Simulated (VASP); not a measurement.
# ZnSe (Stilleite) in VASP: notebook, part 2 of 2

VASP 6.6.1.

### 4 Single point, PBEsol

This run uses another cell than the first one, of 33.19 Å³/atom, 1.265 times its volume.

Contents of INCAR:

```
SYSTEM = ZnSe
PREC = Accurate
ENCUT = 400
EDIFF = 1E-6
ISMEAR = -1
SIGMA = 0.1
LREAL = .False.
LASPH = .True.
NELM = 120
ALGO = Normal
ISIF = 2
LWAVE = .False.
LCHARG = .False.
GGA = PS
NBANDS = 26
GGA_COMPAT = .False.
NELMDL = -8
```

Contents of KPOINTS:

```
regular mesh
0
Gamma
  4 4 4
  0 0 0
```

Contents of POSCAR:

```
ZnSe
1.0
    0.0000000000      2.8338000000      2.8338000000
    2.8338000000      0.0000000000      2.8338000000
    7.3996508076      7.3996508076     -1.7320508076
Zn Se
2 2
Direct
    0.0000000000      0.0000000000      0.0000000000
    0.1047736908      0.1047736908      0.3428394638
    0.2761934227      0.2761934227      0.0857098659
    0.3809671135      0.3809671135      0.4285493297
```

Potentials or basis: VASP PAW PBE potentials, release 64 (Zn, Se).

Command:

```bash
$ cat potpaw_PBE.64/Zn/POTCAR potpaw_PBE.64/Se/POTCAR > POTCAR
$ mpirun -np 1 vasp_std > vasp.out
```

OUTCAR:

```text
SYSTEM = ZnSe
   PREC = Accurate
   ENCUT = 400
   EDIFF = 1E-6
   ISMEAR = -1
   LREAL = .False.
   LASPH = .True.
   NELM = 120
   ISIF = 2
   GGA = PS
   NELMDL = -8

 ion  position               nearest neighbor table
   1  0.000  0.000  0.000-   3 2.45   3 2.45   3 2.45
   2  0.105  0.105  0.343-   4 2.45   4 2.45   4 2.45   3 2.45
   3  0.276  0.276  0.086-   1 2.45   1 2.45   1 2.45   2 2.45
   4  0.381  0.381  0.429-   2 2.45   2 2.45   2 2.45

  LATTYP: Found a trigonal (rhomboedric) cell.
 ALAT       =     9.8208359761
 COS(alpha) =     0.9167390280

  Lattice vectors:

 A1 = (   7.3996508076,   4.5658508076,  -4.5658508076)
 A2 = (   4.5658508076,   4.5658508076,  -7.3996508076)
 A3 = (   4.5658508076,   7.3996508076,  -4.5658508076)

Analysis of symmetry for initial positions (statically):
=====================================================================
 Subroutine PRICEL returns:
 Original cell was already a primitive cell.

 Routine SETGRP: Setting up the symmetry group for a
 trigonal (rhombohedral) supercell.

 Subroutine GETGRP returns: Found  6 space group operations
 (whereof  6 operations were pure point group operations)
 out of a pool of 12 trial point group operations.

The static configuration has the point symmetry C_3v.

Analysis of symmetry for dynamics (positions and initial velocities):
=====================================================================
 Subroutine PRICEL returns:
 Original cell was already a primitive cell.

 Routine SETGRP: Setting up the symmetry group for a
 trigonal (rhombohedral) supercell.

 Subroutine GETGRP returns: Found  6 space group operations
 (whereof  6 operations were pure point group operations)
 out of a pool of 12 trial point group operations.

The dynamic configuration has the point symmetry C_3v.

 Subroutine INISYM returns: Found  6 space group operations
 (whereof  6 operations are pure point group operations),
 and found     1 'primitive' translations

----------------------------------------------------------------------------------------

                                     Primitive cell

  volume of cell :     132.7537

  direct lattice vectors                    reciprocal lattice vectors
     0.000000000  2.833800000  2.833800000    -0.157955097  0.194927957  0.157955097
     2.833800000  0.000000000  2.833800000     0.194927957 -0.157955097  0.157955097
     7.399650808  7.399650808 -1.732050808     0.060491119  0.060491119 -0.060491119

  length of vectors
     4.007598393  4.007598393 10.607057280     0.296473496  0.296473496  0.104773691

  position of ions in fractional coordinates (direct lattice)
     0.000000000  0.000000000  0.000000000
     0.104773691  0.104773691  0.342839464
     0.276193423  0.276193423  0.085709866
     0.380967113  0.380967113  0.428549330

  ion indices of the primitive-cell ions
   primitive index   ion index
                 1           1
                 2           2
                 3           3
                 4           4

----------------------------------------------------------------------------------------

 KPOINTS: regular mesh

[... 23 lines left out ...]
            Coordinates               Weight
  0.000000  0.000000  0.000000      1.000000
  0.250000  0.000000 -0.000000      6.000000
  0.500000  0.000000 -0.000000      3.000000
  0.250000  0.250000 -0.000000      6.000000
  0.500000  0.250000 -0.000000      6.000000
 -0.250000  0.250000  0.000000      6.000000
  0.000000  0.000000  0.250000      2.000000
  0.250000  0.000000  0.250000      6.000000
  0.500000  0.000000  0.250000      6.000000
 -0.250000  0.000000  0.250000      6.000000
  0.500000  0.250000  0.250000     12.000000
  0.000000  0.000000  0.500000      1.000000
  0.500000  0.000000  0.500000      3.000000
   k-points           NKPTS =     13   k-points in BZ     NKDIM =     13   number of bands    NBANDS=     26
   number of dos      NEDOS =    301   number of ions     NIONS =      4
   total plane-waves  NPLWV =  54880
   dimension x,y,z NGX =    28 NGY =   28 NGZ =   70
   dimension x,y,z NGXF=    56 NGYF=   56 NGZF=  140
   ions per type =               2   2
   NGX,Y,Z   is equivalent  to a cutoff of  11.62, 11.62, 10.97 a.u.
   NGXF,Y,Z  is equivalent  to a cutoff of  23.23, 23.23, 21.94 a.u.
 SYSTEM =  ZnSe
   PREC   = accura    normal or accurate (medium, high low for compatibility)
   ISTART =      0    job   : 0-new  1-cont  2-samecut
   ICHARG =      2    charge: 1-file 2-atom 10-const
   ISPIN  =      1    spin polarized calculation?
   LNONCOLLINEAR =      F non collinear calculations
   LSORBIT =      F    spin-orbit coupling
   LASPH  =      T    aspherical Exc in radial PAW
   ENCUT  =  400.0 eV  29.40 Ry    5.42 a.u.   6.54  6.54 17.30*2*pi/ulx,y,z
   NELM   =    120;   NELMIN=  2; NELMDL= -8     # of ELM steps
   EDIFF  = 0.1E-05   stopping-criterion for ELM
   LREAL  =      F    real-space projection
   EDIFFG = 0.1E-04   stopping-criterion for IOM
   NSW    =      0    number of steps for IOM
   IBRION =     -1    ionic relax: 0-MD 1-quasi-New 2-CG
   NFREE  =      0    steps in history (QN), initial steepest desc. (CG)
   ISIF   =      2    stress and relaxation
   ISYM   =      2    0-nonsym 1-usesym 2-fastsym
   POTIM  = 0.5000    time-step for ionic-motion
   TEBEG  =    0.0;   TEEND  =   0.0 temperature during run
   PSTRESS=    0.0 pullay stress
   NELECT =      36.0000    total number of electrons
   NUPDOWN=      -1.0000    fix difference up-down
   EMIN   =  10.00;   EMAX   =-10.00  energy-range for DOS
   EFERMI =   0.00;   METHOD = LEGACY
   ISMEAR =    -1;   SIGMA  =   0.10  broadening in eV -4-tet -1-fermi 0-gaus
   EFERMI_NEDOS =   21; number of points for ismear=-14 and -15
   IALGO  =     38    algorithm
   IMIX   =      4    mixing-type and parameters
     AMIX     =   0.40;   BMIX     =  1.00
     AMIX_MAG =   1.60;   BMIX_MAG =  1.00
  volume/ion in A,a.u.               =      33.19       223.97
  Fermi-wavevector in a.u.,A,eV,Ry     =   1.059644  2.002437 15.277245  1.122846
  Thomas-Fermi vector in A             =   2.194997
   LORBIT       =      0    0 simple, 1 ext, 2 COOP (PROOUT), +10 PAW based schemes
   GGA     = PS    functional components
   LHFCALC =     F    Hartree Fock is set to
   AEXX    =    0.0000 exact exchange contribution
   IVDW    =     0    specifies the selected vdW correction
   LEPSILON=     F    determine dielectric tensor
   LRPA    =     F    only Hartree local field effects (RPA)
 non-spin polarized calculation
  energy-cutoff  :      400.00
  volume of cell :      132.75
 maximum number of plane-waves:      2461
 NGX is ok and might be reduce to    28
   NGX = 13   NGY = 13   NGZ = 35

 number of electron      35.9999975 magnetization

 Free energy of the ion-electron system (eV)
  ---------------------------------------------------
  ext. energy  EPLUGINS =         0.00000000
  ---------------------------------------------------
  free energy    TOTEN  =       -12.14255480 eV

  energy without entropy =      -12.13024248  energy(sigma->0) =      -12.13639864

 E-fermi :   0.3143     XC(G=0):  -7.3669

 val. band max:        0.0623490381   @ k =   0.0000   0.0000   0.0000
 cond. band min:       0.3941768152   @ k =   0.0000   0.0000   0.0000
 fundamental gap:      0.3318277771
 Fermi energy:         0.3143101024

 k-point     1 :       0.0000    0.0000    0.0000
  band No.  band energies     occupation
      1     -14.2404      2.00000
      2     -12.2173      2.00000
      3      -7.9329      2.00000
      4      -7.9329      2.00000
      5      -7.7941      2.00000
      6      -7.6516      2.00000
[... 366 lines left out ...]
     25       6.9708      0.00000
     26       8.3718      0.00000

------------------------ aborting loop because EDIFF is reached ----------------------------------------

  FORCE on cell =-STRESS in cart. coord.  units (eV):
  Direction    XX          YY          ZZ          XY          YZ          ZX
  --------------------------------------------------------------------------------------
  -------------------------------------------------------------------------------------
  Total       -1.3027875     -1.3027875     -1.3027875      0.4237439     -0.4237439     -0.4237439
  in kB      -15.7230718    -15.7230718    -15.7230718      5.1140773     -5.1140773     -5.1140773
  external PRESSURE =     -15.7230718 kB  Pullay stress =       0.0000000 kB

 VOLUME and BASIS-vectors are now :
 -----------------------------------------------------------------------------
  energy-cutoff  :      400.00
  volume of cell :      132.75
      direct lattice vectors                 reciprocal lattice vectors
     0.000000000  2.833800000  2.833800000    -0.157955097  0.194927957  0.157955097
     2.833800000  0.000000000  2.833800000     0.194927957 -0.157955097  0.157955097
     7.399650808  7.399650808 -1.732050808     0.060491119  0.060491119 -0.060491119

 POSITION                                       TOTAL-FORCE (eV/Angst)
 -----------------------------------------------------------------------------------
      0.00000      0.00000      0.00000         0.528838      0.528838     -0.528838
      2.83380      2.83380     -0.00000         0.601625      0.601625     -0.601625
      1.41690      1.41690      1.41690        -0.851173     -0.851173      0.851173
      4.25070      4.25070      1.41690        -0.279291     -0.279291      0.279291
 -----------------------------------------------------------------------------------
    total drift:                               -0.000144     -0.000144      0.000169

  FREE ENERGIE OF THE ION-ELECTRON SYSTEM (eV)
  ---------------------------------------------------
  free  energy   TOTEN  =       -12.1425548040 eV

  energy  without entropy=      -12.1302424776  energy(sigma->0) =      -12.13639864
```

OSZICAR:

```text
N       E                     dE             d eps       ncg     rms          rms(c)
DAV:   1     0.202424869338E+03    0.20242E+03   -0.14062E+04   676   0.116E+03
DAV:   2     0.656973652762E+01   -0.19586E+03   -0.18843E+03   742   0.274E+02
DAV:   3    -0.129452690077E+02   -0.19515E+02   -0.19405E+02   802   0.922E+01
DAV:   4    -0.133248910604E+02   -0.37962E+00   -0.37925E+00   798   0.133E+01
DAV:   5    -0.133287303739E+02   -0.38393E-02   -0.38387E-02   830   0.113E+00
DAV:   6    -0.133287907769E+02   -0.60403E-04   -0.60402E-04   832   0.141E-01
DAV:   7    -0.133287920747E+02   -0.12978E-05   -0.12978E-05   808   0.200E-02
DAV:   8    -0.133287921028E+02   -0.28038E-07   -0.27990E-07   628   0.320E-03    0.644E+00
DAV:   9    -0.122812805627E+02    0.10475E+01   -0.19804E+00  1000   0.365E+01    0.489E+00
DAV:  10    -0.121561782543E+02    0.12510E+00   -0.13272E+00   828   0.776E+00    0.197E+00
DAV:  11    -0.121426088463E+02    0.13569E-01   -0.14081E-01   896   0.434E+00    0.627E-01
DAV:  12    -0.121401110787E+02    0.24978E-02   -0.33053E-02   866   0.223E+00    0.223E-01
DAV:  13    -0.121414775433E+02   -0.13665E-02   -0.63389E-03   714   0.970E-01    0.140E-01
DAV:  14    -0.121422794014E+02   -0.80186E-03   -0.16962E-03   730   0.307E-01    0.321E-02
DAV:  15    -0.121424675742E+02   -0.18817E-03   -0.22344E-04   814   0.978E-02    0.180E-02
DAV:  16    -0.121425551667E+02   -0.87593E-04   -0.12523E-04   712   0.122E-01    0.106E-02
DAV:  17    -0.121425521942E+02    0.29725E-05   -0.19195E-05   824   0.544E-02    0.469E-03
DAV:  18    -0.121425541680E+02   -0.19739E-05   -0.48488E-06   616   0.205E-02    0.292E-03
DAV:  19    -0.121425548040E+02   -0.63595E-06   -0.11765E-06   574   0.834E-03
   1 F= -.12142555E+02 E0= -.12136399E+02  d E =-.123123E-01
```

It took 65 s on 1 thread of AMD EPYC 7R13, shared host; peak memory 0.19 GiB.

What came out:

* Free energy: -12.1426 eV
* Largest force: 1.474 eV/Å
* Band gap on the k mesh: 0.33 eV, direct

Forces in eV/Å, atoms in the order of the input:
```
Zn   0.529  0.529 -0.529
Zn   0.602  0.602 -0.602
Se  -0.851 -0.851  0.851
Se  -0.279 -0.279  0.279
```

Levels at points of the mesh, in eV from the valence-band top:
```
           k point  band 16  band 17  band 18  band 19  band 20  band 21
(0.00, 0.00, 0.00)    -1.73     0.00     0.00     0.33     1.97     3.07
(0.50, 0.00, 0.00)    -2.95    -1.14    -1.05     0.87     2.25     3.38
(0.00, 0.00, 0.50)    -1.85     0.00     0.00     0.59     2.24     2.61
(0.50, 0.00, 0.50)    -2.96    -1.14    -1.12     1.01     2.31     3.50
```

Caveat: the k points lie up to 0.47 Å⁻¹ apart; the PAW data sets were made with another functional, which shifts forces and pressure a little.

### 5 Single point, PBEsol

This run uses another cell than the first one, of 40.14 Å³/atom, 1.530 times its volume.

Contents of INCAR:

```
  ALGO = Normal
  EDIFF = 1E-6
  ENCUT = 400
  GGA = PS
  GGA_COMPAT = False
  ISIF = 2
  ISMEAR = -1
  LASPH = True
  LCHARG = True
  LELF = True
  LREAL = False
  LVHAR = True
  LWAVE = False
  NBANDS = 26
  NELM = 120
  NELMDL = -8
  PREC = Accurate
  SIGMA = 0.1
```

Contents of KPOINTS:

```
k-points
0
Gamma
  4 4 4
```

Contents of POSCAR:

```
ZnSe
1.0
    0.0000000000      2.8338000000      2.8338000000
    2.8338000000      0.0000000000      2.8338000000
    8.5543513459      8.5543513459     -2.8867513459
Zn Se
2 2
Direct
    0.0000000000      0.0000000000      0.0000000000
    0.1443703824      0.1443703824      0.2834444264
    0.2860925956      0.2860925956      0.0708611066
    0.4304629780      0.4304629780      0.3543055330
```

Command:

```bash
$ cat potpaw_PBE.64/Zn/POTCAR potpaw_PBE.64/Se/POTCAR > POTCAR
$ mpirun -np 1 vasp_std > vasp.out
```

Wall time 91 s (1 thread of AMD EPYC 7R13, shared host); peak memory 0.22 GiB.

Results (log left out):

- Free energy: -12.0839 eV
- Largest force: 1.485 eV/Å
- Band gap on the k mesh: 0.38 eV, direct

Forces on the atoms (eV/Å):
```
Zn   0.554  0.554 -0.554
Zn   0.627  0.627 -0.627
Se  -0.857 -0.857  0.857
Se  -0.323 -0.323  0.323
```

Levels at points of the mesh, in eV from the valence-band top:
```
           k point  band 15  band 16  band 17  band 18  band 19  band 20  band 21  band 22
(0.00, 0.00, 0.00)    -1.92    -1.85     0.00     0.00     0.38     1.93     2.79     4.69
(0.50, 0.00, 0.00)    -3.07    -3.00    -1.15    -1.08     0.81     2.18     3.41     4.38
(0.00, 0.00, 0.50)    -1.92    -1.86     0.00     0.00     0.43     2.00     2.62     4.81
(0.50, 0.00, 0.50)    -3.07    -3.00    -1.15    -1.09     0.83     2.18     3.43     4.36
```

Caveat: the k points lie up to 0.46 Å⁻¹ apart; the PAW data sets were made with another functional, which shifts forces and pressure a little.

### 6 Summary

```tsv
cell	gap on the mesh (eV)	largest force (eV/Å)
a = 4.008, b = 4.008, c = 8.851 Å, angles 63.1, 63.1, 60.0°, 4 atoms	0.42	1.05
a = 4.008, b = 4.008, c = 9.717 Å, angles 65.6, 65.6, 60.0°, 4 atoms	0.28	1.40
a = 4.008, b = 4.008, c = 10.607 Å, angles 67.8, 67.8, 60.0°, 4 atoms	0.33	1.47
a = 4.008, b = 4.008, c = 12.437 Å, angles 71.2, 71.2, 60.0°, 4 atoms	0.38	1.48
```

Alike in all rows: task single point; level PBEsol; potentials or basis VASP PAW PBE potentials, release 64 (Zn, Se); no spin polarisation; k mesh 4 × 4 × 4; cutoff (eV) 400; smearing fermi-dirac 0.1 eV.

Caveats: all runs use coarse meshes; the PAW data sets were made with another functional, which shifts forces and pressure a little.

Absolute energies hang on the potentials; compare differences alone.
